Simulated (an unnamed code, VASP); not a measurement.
AlIn3: VASP beside the unnamed code

```xyz
4
Lattice="0.0000 4.9794 0.0000 4.9794 0.0000 0.0000 2.4897 2.4897 -4.8243" Properties=species:S:1:pos:R:3 pbc="T T T"
Al    0.0000    0.0000    0.0000
In    2.4897    2.4897    0.0000
In    4.9794    2.4897   -2.4122
In    2.4897    4.9794   -2.4122
```

Alike in both runs: task relaxation of cell and atoms; functional PBE; k mesh 4 × 4 × 4; occupations gaussian, width 0.0895 eV; no spin polarisation.

|  | VASP | unnamed code |
| --- | --- | --- |
| version | VASP 6.6.1 | unnamed code |
| potentials or method | VASP PAW PBE potentials, release 64 (Al, In_d), cutoff 600 eV | PAW plane waves |
| valence electrons in the cell | 42 | 42 |

|  | VASP | unnamed code | unnamed code less VASP |
| --- | --- | --- | --- |
| gap on the k mesh at the Fermi level, each at its own relaxed structure (eV) | none | none | - |
| relaxed volume (Å³/atom) | 25.01 | 25.01 | -0.003 |
| relaxed cell length with the largest relative difference (Å) | 5.640 | 5.639 | -0.0009 |

A gap of «none» marks a metal or a gap that the smearing closes.

Noted on VASP's run: the volume moved by over 15 %.

Cost of the runs:

- unnamed code: 17 s of wall time on 1 thread of an Arm Neoverse V1, started by `dft run input.yaml --threads 1 --pin off --max-ram 2560MiB --backend cpu --events-out ev --progress --plain --runs-dir out`.

Each time is that of a single run on a shared host, so it is rough. The unnamed code's time covers its whole relaxation, of 7 steps. The unnamed code was a development build.
